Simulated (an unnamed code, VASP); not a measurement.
# Two plane-wave programs on TiO2

```
Ti O
1.0
     2.98950    0.00000    0.00000
    -1.49475    2.58898    0.00000
     0.00000    0.00000   28.68269
Ti O
1 2
Direct
  0.33333 0.66667 0.31378
  0.66667 0.33333 0.34741
  0.00000 0.00000 0.28014
```

Alike in both runs: functional PBE; k mesh 6 × 6 × 1; occupations gaussian, width 0.1 eV; no spin polarisation.

The unnamed code relaxed the structure, and its values are those at the end. VASP's run is a single point on that final structure, the one shown.

|  | VASP | unnamed code |
| --- | --- | --- |
| version | VASP 6.6.1 | unnamed code |
| potentials or method | VASP PAW PBE potentials, release 64 (Ti_sv, O) | scalar-relativistic, plane waves, PAW |
| plane-wave cutoff (eV) | 520 | 420 |
| valence electrons in the cell | 24 | 24 |

The unnamed code gave:

- gap on the k mesh at the Fermi level (eV): 2.73
- least direct gap on the mesh (eV): 2.89
- rms of the force components (eV/Å): 0.000

Q: Estimate VASP's values.

A: gap on the k mesh at the Fermi level (eV): 2.70; least direct gap on the mesh (eV): 2.87; rms of the force components (eV/Å): 0.028.

The unnamed code's warnings: slab cell height set.

Run times:

|  | unnamed code | VASP |
| --- | --- | --- |
| wall time | 3.8 s | not given |
| run on | 4 threads | 1 core |
| processor | Intel Xeon 6975P-C (Granite Rapids) | Intel Xeon 8259CL |
| launch command | `dft run input.yaml --threads 4 --pin off --max-ram 11264MiB --backend cpu --events-out ev --progress --plain --runs-dir out` | `mpirun -np 1 vasp_std > vasp.out` |

Each time is that of a single run on a host shared with other jobs, which can slow it. The unnamed code's time covers its whole relaxation, of 8 steps. The unnamed code was a development build. These times show the scale of the cost.
